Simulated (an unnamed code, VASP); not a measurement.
**Two plane-wave programs on K3TeH**

```xyz
5
Lattice="6.5545 0.0000 0.0000 0.0000 6.5545 0.0000 0.0000 0.0000 5.3950" Properties=species:S:1:pos:R:3 pbc="T T T"
K     0.0000    3.2772    2.6975
K     3.2772    0.0000    2.6975
K     0.0000    0.0000    0.0000
Te    3.2772    3.2772    2.6975
H     0.0000    0.0000    2.6975
```

Alike in both runs: functional PBE; k mesh 4 × 4 × 6; occupations gaussian, width 0.02 eV; no spin polarisation.

The unnamed code relaxed the structure, and its values are those at the end. VASP's run is a single point on that final structure, the one shown.

```csv
,VASP,unnamed code
version,VASP 6.6.1,unnamed code
potentials or method,"VASP PAW PBE potentials, release 64 (K_sv, Te, H)","scalar-relativistic, plane waves, PAW"
plane-wave cutoff (eV),520,420
valence electrons in the cell,34,44
```

|  | VASP | unnamed code | unnamed code less VASP |
| --- | --- | --- | --- |
| gap on the k mesh at the Fermi level (eV) | 0.96 | 0.96 | +0.001 |
| least direct gap on the mesh (eV) | 0.96 | 0.96 | +0.001 |
| pressure (GPa) | 0.0 | 0.0 | -0.01 |

With one functional, cell and mesh, what is left measures potentials, basis and numerics. VASP's potentials hold 34 valence electrons a cell and the unnamed code's 44, so a difference there can come from the potentials and not from the codes.

Spin-orbit coupling is off throughout.

How long it took:

|  | unnamed code | VASP |
| --- | --- | --- |
| wall time | 38 s | not given |
| run on | 1 thread | 1 core |
| processor | Arm Neoverse V1 | virtual AMD Turin |
| launch command | `dft run input.yaml --threads 1 --pin off --max-ram 2560MiB --backend cpu --events-out ev --progress --plain --runs-dir out` | `mpirun -np 1 vasp_std > vasp.out` |

Each run was timed once on a host shared with other jobs, which can slow it. The unnamed code's time covers its whole relaxation, of 4 steps. The unnamed code was a development build. These times show the scale of the cost.
